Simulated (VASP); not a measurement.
# C in VASP: further runs

Runs on C. Level: PBE+D3(BJ). Tasks: single point.

Program: VASP 6.6.1. These are calculated values, not measurements. Logs are shortened: lines on timing, memory, paths and dates and some standing lists are left out, and cuts for length are marked.

### 1 The cell of the first run

The cell holds a slab with vacuum, 4 atoms: a = 2.466 Å, b = 2.466 Å, c = 17.500 Å, α = 90.00°, β = 90.00°, γ = 120.00°.

### 2 Single point, PBE+D3(BJ) (layers slid over each other)

INCAR reads:

```
SYSTEM = C
  ALGO = Normal
  DIPOL = 0.5 0.5 0.386
  EDIFF = 1E-6
  ENCUT = 520
  GGA = PE
  GGA_COMPAT = .FALSE.
  IDIPOL = 3
  ISIF = 2
  ISMEAR = 0
  IVDW = 12
  LASPH = .TRUE.
  LCHARG = .FALSE.
  LDIPOL = .TRUE.
  LREAL = .FALSE.
  LWAVE = .FALSE.
  NBANDS = 16
  NELM = 120
  NELMDL = -8
  PREC = Accurate
  SIGMA = 0.1
```

KPOINTS reads:

```
k-points
0
G
  15 15 1
  0 0 0
```

POSCAR reads:

```
C
1.0
    2.4657005716      0.0000000000      0.0000000000
   -1.2328502858      2.1353593332      0.0000000000
    0.0000000000      0.0000000000     17.5000000000
C
4
Direct
    0.3333333333      0.6666666667      0.2571428571
    0.6666666667      0.3333333333      0.2571428571
    0.6666666667      0.3333333333      0.5148571429
    1.0000000000      0.0000000000      0.5148571429
```

Potentials or basis: VASP PAW PBE potentials, release 64 (C).

Run with:

```
> cat potpaw_PBE.64/C/POTCAR > POTCAR
> mpirun -np 1 vasp_std > vasp.out
```

OUTCAR:

```text
SYSTEM = C
   EDIFF = 1E-6
   ENCUT = 520
   GGA = PE
   ISIF = 2
   ISMEAR = 0
   IVDW = 12
   LASPH = .TRUE.
   LREAL = .FALSE.
   NELM = 120
   NELMDL = -8
   PREC = Accurate
 IVDW          = 12

 ion  position               nearest neighbor table
   1  0.333  0.667  0.257-   2 1.42   2 1.42   2 1.42
   2  0.667  0.333  0.257-   1 1.42   1 1.42   1 1.42
   3  0.667  0.333  0.515-   4 1.42   4 1.42   4 1.42
   4  0.000  0.000  0.515-   3 1.42   3 1.42   3 1.42

  LATTYP: Found a hexagonal cell.
 ALAT       =     2.4657005716
 C/A-ratio  =     7.0973743534

  Lattice vectors:

 A1 = (   2.4657005716,   0.0000000000,   0.0000000000)
 A2 = (  -1.2328502858,   2.1353593332,   0.0000000000)
 A3 = (   0.0000000000,   0.0000000000,  17.5000000000)

Analysis of symmetry for initial positions (statically):
=====================================================================
 Subroutine PRICEL returns:
 Original cell was already a primitive cell.

 Routine SETGRP: Setting up the symmetry group for a
 hexagonal supercell.

 Subroutine GETGRP returns: Found 12 space group operations
 (whereof  6 operations were pure point group operations)
 out of a pool of 24 trial point group operations.

The static configuration has the point symmetry C_3v.
 The point group associated with its full space group is D_3d.

Analysis of symmetry for dynamics (positions and initial velocities):
=====================================================================
 Subroutine PRICEL returns:
 Original cell was already a primitive cell.

 Routine SETGRP: Setting up the symmetry group for a
 hexagonal supercell.

 Subroutine GETGRP returns: Found 12 space group operations
 (whereof  6 operations were pure point group operations)
 out of a pool of 24 trial point group operations.

The dynamic configuration has the point symmetry C_3v.
 The point group associated with its full space group is D_3d.

 Subroutine INISYM returns: Found 12 space group operations
 (whereof  6 operations are pure point group operations),
 and found     1 'primitive' translations

----------------------------------------------------------------------------------------

                                     Primitive cell

  volume of cell :      92.1402

  direct lattice vectors                    reciprocal lattice vectors
     2.465700572  0.000000000  0.000000000     0.405564249  0.234152628  0.000000000
    -1.232850286  2.135359333  0.000000000     0.000000000  0.468305256  0.000000000
     0.000000000  0.000000000 17.500000000     0.000000000  0.000000000  0.057142857

  length of vectors
     2.465700572  2.465700572 17.500000000     0.468305256  0.468305256  0.057142857

  position of ions in fractional coordinates (direct lattice)
     0.333333333  0.666666667  0.257142857
     0.666666667  0.333333333  0.257142857
     0.666666667  0.333333333  0.514857143
     0.000000000  0.000000000  0.514857143

  ion indices of the primitive-cell ions
   primitive index   ion index
                 1           1
                 2           2
                 3           3
                 4           4

----------------------------------------------------------------------------------------

 KPOINTS: k-points

Automatic generation of k-mesh.
 Grid dimensions read from file:
 generate k-points for:   15   15    1

 Generating k-lattice:

  Cartesian coordinates                     Fractional coordinates (reciprocal lattice)
     0.027037617  0.015610175  0.000000000     0.066666667  0.000000000  0.000000000
     0.000000000  0.031220350  0.000000000     0.000000000  0.066666667  0.000000000
     0.000000000  0.000000000  0.057142857     0.000000000  0.000000000  1.000000000

  Length of vectors
     0.031220350  0.031220350  0.057142857

  Shift w.r.t. Gamma in fractional coordinates (k-lattice)
     0.000000000  0.000000000  0.000000000

 Subroutine IBZKPT returns following result:
 ===========================================

 Found     27 irreducible k-points:

 Following reciprocal coordinates:
            Coordinates               Weight
  0.000000  0.000000  0.000000      1.000000
  0.066667  0.000000  0.000000      6.000000
  0.133333  0.000000  0.000000      6.000000
  0.200000  0.000000  0.000000      6.000000
  0.266667  0.000000  0.000000      6.000000
  0.333333  0.000000  0.000000      6.000000
[... 16 lines left out ...]
  0.333333  0.200000  0.000000     12.000000
  0.400000  0.200000  0.000000      6.000000
 [... further k-points ...]
   k-points           NKPTS =     27   k-points in BZ     NKDIM =     27   number of bands    NBANDS=     16
   number of dos      NEDOS =    301   number of ions     NIONS =      4
   total plane-waves  NPLWV =  45360
   dimension x,y,z NGX =    18 NGY =   18 NGZ =  140
   dimension x,y,z NGXF=    36 NGYF=   36 NGZF=  280
   ions per type =               4
   NGX,Y,Z   is equivalent  to a cutoff of  12.14, 12.14, 13.30 a.u.
   NGXF,Y,Z  is equivalent  to a cutoff of  24.27, 24.27, 26.60 a.u.
 SYSTEM =  C
   PREC   = accura    normal or accurate (medium, high low for compatibility)
   ISTART =      0    job   : 0-new  1-cont  2-samecut
   ICHARG =      2    charge: 1-file 2-atom 10-const
   ISPIN  =      1    spin polarized calculation?
   LNONCOLLINEAR =      F non collinear calculations
   LSORBIT =      F    spin-orbit coupling
   LASPH  =      T    aspherical Exc in radial PAW
   ENCUT  =  520.0 eV  38.22 Ry    6.18 a.u.   4.58  4.58 32.54*2*pi/ulx,y,z
   NELM   =    120;   NELMIN=  2; NELMDL= -8     # of ELM steps
   EDIFF  = 0.1E-05   stopping-criterion for ELM
   LREAL  =      F    real-space projection
   EDIFFG = 0.1E-04   stopping-criterion for IOM
   NSW    =      0    number of steps for IOM
   IBRION =     -1    ionic relax: 0-MD 1-quasi-New 2-CG
   NFREE  =      0    steps in history (QN), initial steepest desc. (CG)
   ISIF   =      2    stress and relaxation
   ISYM   =      2    0-nonsym 1-usesym 2-fastsym
   POTIM  = 0.5000    time-step for ionic-motion
   TEBEG  =    0.0;   TEEND  =   0.0 temperature during run
   PSTRESS=    0.0 pullay stress
   NELECT =      16.0000    total number of electrons
   NUPDOWN=      -1.0000    fix difference up-down
   EMIN   =  10.00;   EMAX   =-10.00  energy-range for DOS
   EFERMI =   0.00;   METHOD = LEGACY
   ISMEAR =     0;   SIGMA  =   0.10  broadening in eV -4-tet -1-fermi 0-gaus
   EFERMI_NEDOS =   21; number of points for ismear=-14 and -15
   IALGO  =     38    algorithm
   IMIX   =      4    mixing-type and parameters
     AMIX     =   0.40;   BMIX     =  1.00
     AMIX_MAG =   1.60;   BMIX_MAG =  1.00
  volume/ion in A,a.u.               =      23.04       155.45
  Fermi-wavevector in a.u.,A,eV,Ry     =   0.913338  1.725959 11.349803  0.834187
  Thomas-Fermi vector in A             =   2.037838
   LORBIT       =      0    0 simple, 1 ext, 2 COOP (PROOUT), +10 PAW based schemes
   GGA     = PE    functional components
   LHFCALC =     F    Hartree Fock is set to
   AEXX    =    0.0000 exact exchange contribution
   IVDW    =    12    specifies the selected vdW correction
   LEPSILON=     F    determine dielectric tensor
   LRPA    =     F    only Hartree local field effects (RPA)
 non-spin polarized calculation
 Gauss-broadening in eV      SIGMA  =   0.10
  energy-cutoff  :      520.00
  volume of cell :       92.14
 maximum number of plane-waves:      2521
   NGX =  9   NGY =  9   NGZ = 65

 dipolmoment           0.000000      0.000000      0.000005 electrons x Angstroem

 number of electron      15.9999997 magnetization

 dipolmoment           0.000000      0.000000     -0.000000 electrons x Angstroem

 Free energy of the ion-electron system (eV)
  ---------------------------------------------------
  ext. energy  EPLUGINS =         0.00000000
  ---------------------------------------------------
  free energy    TOTEN  =       -36.90015501 eV

  energy without entropy =      -36.89831125  energy(sigma->0) =      -36.89923313

 E-fermi :  -0.8115     XC(G=0):  -4.6070

 val. band max:       -0.8115107464   @ k =   0.3333   0.3333   0.0000
 cond. band min:      -0.7693869160   @ k =   0.3333   0.3333   0.0000
 fundamental gap:      0.0421238304
 Fermi energy:        -0.8114578383

 k-point     1 :       0.0000    0.0000    0.0000
  band No.  band energies     occupation
      1     -20.3411      2.00000
      2     -20.3312      2.00000
      3      -8.5123      2.00000
      4      -8.3489      2.00000
      5      -3.8570      2.00000
      6      -3.8570      2.00000
[... 8 lines left out ...]
     15       7.4962      0.00000
     16       7.4976      0.00000

 k-point     2 :       0.0667    0.0000    0.0000
  band No.  band energies     occupation
      1     -20.2361      2.00000
      2     -20.2262      2.00000
      3      -8.3864      2.00000
      4      -8.2240      2.00000
      5      -4.2814      2.00000
      6      -4.2810      2.00000
[... 8 lines left out ...]
     15       7.5480      0.00000
     16       7.9471      0.00000

 k-point     3 :       0.1333    0.0000    0.0000
  band No.  band energies     occupation
      1     -19.9215      2.00000
      2     -19.9119      2.00000
      3      -8.0107      2.00000
      4      -7.8513      2.00000
      5      -5.4091      2.00000
      6      -5.4082      2.00000
[... 8 lines left out ...]
     15       7.5691      0.00000
     16       9.1789      0.00000
[... 362 lines left out ...]
 k-point    23 :       0.3333    0.2000    0.0000
  band No.  band energies     occupation
      1     -15.4158      2.00000
      2     -15.4098      2.00000
      3     -12.4634      2.00000
      4     -12.4597      2.00000
      5      -9.5268      2.00000
      6      -9.5245      2.00000
[... 8 lines left out ...]
     15      10.1153      0.00000
     16      11.2151      0.00000

 k-point    24 :       0.4000    0.2000    0.0000
  band No.  band energies     occupation
      1     -14.4878      2.00000
      2     -14.4849      2.00000
      3     -13.4981      2.00000
      4     -13.4961      2.00000
      5      -9.6595      2.00000
      6      -9.6571      2.00000
[... 8 lines left out ...]
     15      10.9324      0.00000
     16      11.0826      0.00000

 [... further k-points ...]

------------------------ aborting loop because EDIFF is reached ----------------------------------------

 vacuum level on the upper side and lower side of the slab       (xc-potential included)        -0.128        -0.129

 Edisp (eV)   -0.40132

 E8    (eV) :    -0.1190

  FORCE on cell =-STRESS in cart. coord.  units (eV):
  Direction    XX          YY          ZZ          XY          YZ          ZX
  --------------------------------------------------------------------------------------
  -------------------------------------------------------------------------------------
  Total       0.15932     0.15932    -0.21015     0.00000     0.00000     0.00000
  in kB       2.77034     2.77034    -3.65417     0.00000     0.00000     0.00000
  external pressure =        0.63 kB  Pullay stress =        0.00 kB

 VOLUME and BASIS-vectors are now :
 -----------------------------------------------------------------------------
  energy-cutoff  :      520.00
  volume of cell :       92.14
      direct lattice vectors                 reciprocal lattice vectors
     2.465700572  0.000000000  0.000000000     0.405564249  0.234152628  0.000000000
    -1.232850286  2.135359333  0.000000000     0.000000000  0.468305256  0.000000000
     0.000000000  0.000000000 17.500000000     0.000000000  0.000000000  0.057142857

 POSITION                                       TOTAL-FORCE (eV/Angst)
 -----------------------------------------------------------------------------------
     -0.00000      1.42357      4.50000         0.000000     -0.000000      0.019948
      1.23285      0.71179      4.50000        -0.000000      0.000000      0.020984
      1.23285      0.71179      9.01000         0.000000     -0.000000     -0.020984
      0.00000      0.00000      9.01000        -0.000000      0.000000     -0.019948
 -----------------------------------------------------------------------------------
    total drift:                               -0.000000      0.000000     -0.000006

  FREE ENERGIE OF THE ION-ELECTRON SYSTEM (eV)
  ---------------------------------------------------
  free  energy   TOTEN  =       -37.3014729105 eV

  energy  without entropy=      -37.2996291478  energy(sigma->0) =      -37.30055103

 vacuum level on the upper side and lower side of the slab         3.335         3.334
```

Wall time 64 s (1 thread of Intel Xeon 8481C, shared host); peak memory 0.21 GiB.

What came out:

```yaml
Free_energy: -37.3015 eV
Largest_force: 0.021 eV/Å
Band_gap_on_the_k_mesh: zero (filled and empty bands touch)
Dispersion_energy_per_atom: -0.100 eV
```

Forces on the atoms (eV/Å):
```
C    0.000  0.000  0.020
C    0.000  0.000  0.021
C    0.000  0.000 -0.021
C    0.000  0.000 -0.020
```

Levels at points of the mesh, in eV from the Fermi level:
| k point | band 6 | band 7 | band 8 | band 9 | band 10 | band 11 |
| --- | --- | --- | --- | --- | --- | --- |
| (0.00, 0.00, 0.00) | -3.05 | -3.05 | -3.05 | 3.13 | 3.77 | 4.35 |

Caveat: the cell differs from its parent crystal (layers slid over each other).

### 3 Single point, PBE+D3(BJ) (layers slid over each other)

INCAR reads:

```
SYSTEM = C
ALGO = Normal
DIPOL = 0.5 0.5 0.369
EDIFF = 1E-6
ENCUT = 520
GGA = PE
GGA_COMPAT = .FALSE.
IDIPOL = 3
ISIF = 2
ISMEAR = 0
IVDW = 12
LASPH = .TRUE.
LCHARG = .FALSE.
LDIPOL = .TRUE.
LREAL = .FALSE.
LWAVE = .FALSE.
NBANDS = 16
NELM = 120
NELMDL = -8
PREC = Accurate
SIGMA = 0.1
```

KPOINTS is that of step 2.

Edit POSCAR of step 2 so:

```diff
@@ -10,3 +10,3 @@
     0.6666666667      0.3333333333      0.2571428571
-    0.6666666667      0.3333333333      0.5148571429
-    1.0000000000      0.0000000000      0.5148571429
+    0.6666666667      0.3333333333      0.4805714286
+    1.0000000000      0.0000000000      0.4805714286
```

Potentials or basis: VASP PAW PBE potentials, release 64 (C).

Run with:

```
> cat potpaw_PBE.64/C/POTCAR > POTCAR
> mpirun -np 1 vasp_std > vasp.out
```

Wall time 52 s (1 thread of Intel Xeon 8481C, shared host); peak memory 0.21 GiB.

The run converged. Its results:

* Free energy: -37.3315 eV
* Largest force: 0.031 eV/Å
* Band gap on the k mesh: zero (filled and empty bands touch)
* Dispersion energy per atom: -0.108 eV

Forces on the atoms (eV/Å):
```
C    0.000  0.000  0.025
C    0.000  0.000  0.031
C    0.000  0.000 -0.031
C    0.000  0.000 -0.025
```

Levels at points of the mesh, in eV from the Fermi level:
```
           k point  band 5  band 6  band 7  band 8  band 9  band 10  band 11  band 12
(0.00, 0.00, 0.00)   -3.04   -3.04   -3.04   -3.04    3.28     3.82     4.60     5.94
```

Caveat: the cell differs from its parent crystal (layers slid over each other).

The gap in the log of VASP goes by the Fermi energy; the results here count the filled bands.